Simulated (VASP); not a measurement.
A run of VASP 6.6.1 is set up as follows.

The input INCAR:

```
SYSTEM = SbAs
ALGO = Normal
DIPOL = 0.5 0.5 0.256
EDIFF = 1E-6
ENCUT = 400
GGA = PE
GGA_COMPAT = .FALSE.
IDIPOL = 3
ISIF = 2
ISMEAR = 0
IVDW = 12
LASPH = .TRUE.
LCHARG = .TRUE.
LDIPOL = .TRUE.
LELF = .TRUE.
LREAL = .FALSE.
LVACPOTAV = .TRUE.
LVHAR = .TRUE.
LWAVE = .FALSE.
NBANDS = 12
NELM = 120
NELMDL = -8
PREC = Accurate
SIGMA = 0.05
```

KPOINTS

```
k-points
0
G
  9 9 1
  0 0 0
```

Contents of POSCAR:

```
SbAs
1.0
    3.8235738405      0.0000000000      0.0000000000
   -1.9117869203      3.3113120791      0.0000000000
    0.0000000000      0.0000000000     20.5389611575
As Sb
1 1
Direct
    0.3333333333      0.6666666667      0.2930761947
    0.6666666667      0.3333333333      0.2190957939
```

Potentials or basis: VASP PAW PBE potentials, release 64 (As, Sb).

Run with:

```console
$ cat potpaw_PBE.64/As/POTCAR potpaw_PBE.64/Sb/POTCAR > POTCAR
$ mpirun -np 1 vasp_std > vasp.out
```

**Question.** Estimate the band gap on the k mesh.

**Answer.** 1.41 eV, indirect (least direct gap 1.80 eV).

**Question.** What does it give for the dispersion energy per atom?

**Answer.** -0.225 eV.

**Question.** What does it give for the largest force?

**Answer.** 0.085 eV/Å.

Forces on the atoms (eV/Å):
```
As   0.000  0.000  0.085
Sb   0.000  0.000 -0.085
```

Caveat: spin-orbit coupling is left out, which moves the levels of the heavy elements.

Cost: the PBE+D3(BJ) single point behind this (2 atoms in its input) needed 2 min of wall time on one MPI rank of Intel Xeon 8259CL. The host was shared with other jobs, which can slow a run.
